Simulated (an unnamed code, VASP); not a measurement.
## Two plane-wave programs on AlGa3N4

File INCAR:

```
PREC = Accurate
ENCUT = 1330
EDIFF = 1E-6
ISMEAR = 0
SIGMA = 0.05
LREAL = F
LASPH = T
NELM = 120
ALGO = Normal
ISIF = 2
LWAVE = F
LCHARG = T
LELF = T
LVHAR = T
NBANDS = 41
GGA_COMPAT = F
```

The input KPOINTS:

```
regular mesh
0
Gamma
  6 6 6
```

POSCAR

```
AlGa3N4
1.0
    4.3833806539      0.2734475492      0.2734475492
    0.2734475492      4.3833806539      0.2734475492
    0.2734475492      0.2734475492      4.3833806539
Al Ga N
1 3 4
Direct
    0.0000000000      0.0000000000      0.0000000000
    0.5000000000      0.5000000000      0.0000000000
    0.5000000000      0.0000000000      0.5000000000
    0.0000000000      0.5000000000      0.5000000000
    0.7548078379      0.7548078379      0.2451921621
    0.7548078379      0.2451921621      0.7548078379
    0.2451921621      0.7548078379      0.7548078379
    0.2451921621      0.2451921621      0.2451921621
```

Input for the unnamed code:

```yaml
crystal:
  lattice:
    - [4.3833806539, 0.2734475492, 0.2734475492]
    - [0.2734475492, 4.3833806539, 0.2734475492]
    - [0.2734475492, 0.2734475492, 4.3833806539]
  atoms:
    - { symbol: Al, position: [0.0, 0.0, 0.0] }
    - { symbol: Ga, position: [0.5, 0.5, 0.0] }
    - { symbol: Ga, position: [0.5, 0.0, 0.5] }
    - { symbol: Ga, position: [0.0, 0.5, 0.5] }
    - { symbol: "N", position: [0.7548078379, 0.7548078379, 0.2451921621] }
    - { symbol: "N", position: [0.7548078379, 0.2451921621, 0.7548078379] }
    - { symbol: "N", position: [0.2451921621, 0.7548078379, 0.7548078379] }
    - { symbol: "N", position: [0.2451921621, 0.2451921621, 0.2451921621] }
basis:
  ecutwfc: 520.0
kpoints:
  mp_grid: { grid: [6, 6, 6] }
hamiltonian:
  xc: lda
  pseudopotentials: { kind: paw, paw: { folder: soft_1 } }
scf:
  occupations: { method: gaussian, width: 0.05 }
output:
  forces: true
  stress: true
  eigenvalues: true
```

Alike in both runs: task single point; functional LDA; k mesh 6 × 6 × 6; occupations gaussian, width 0.05 eV; no spin polarisation.

|  | VASP | unnamed code |
| --- | --- | --- |
| version | VASP 6.6.1 | unnamed code |
| potentials or method | VASP PAW LDA potentials, release 64 (Al, Ga_d, N_h) | scalar-relativistic, plane waves, PAW |
| plane-wave cutoff (eV) | 1330 | 520 |
| valence electrons in the cell | 62 | 62 |

The unnamed code gave:

- gap on the k mesh at the Fermi level (eV): 1.35
- least direct gap on the mesh (eV): 1.35
- pressure (GPa): 18.4
- traceless stress, the component that is largest in VASP (GPa): -24.84
- rms of the force components (eV/Å): 0.680

Question: What did VASP give for the same quantities?

Answer: gap on the k mesh at the Fermi level (eV): 1.34; least direct gap on the mesh (eV): 1.34; pressure (GPa): 19.6; traceless stress, the component that is largest in VASP (GPa): -25.15; rms of the force components (eV/Å): 0.720.

The unnamed code warns that its potentials were made for another functional, while VASP's fit it. LDA's correlation is that of Perdew and Zunger in VASP and of Perdew and Wang (1992) in the unnamed code. Atom by atom the forces differ by 0.041 eV/Å (rms over components).

How long it took:

- unnamed code: 7 s of wall time on 2 threads of an Arm Neoverse V2, started by `dft run input.yaml --threads 2 --pin off --max-ram 4096MiB --backend cpu --events-out ev --progress --plain --runs-dir out`.

Each time is that of a single run on a shared host, so it is rough. A run may also have computed things that aren't shown. The unnamed code was a development build. These times show the scale of the cost.
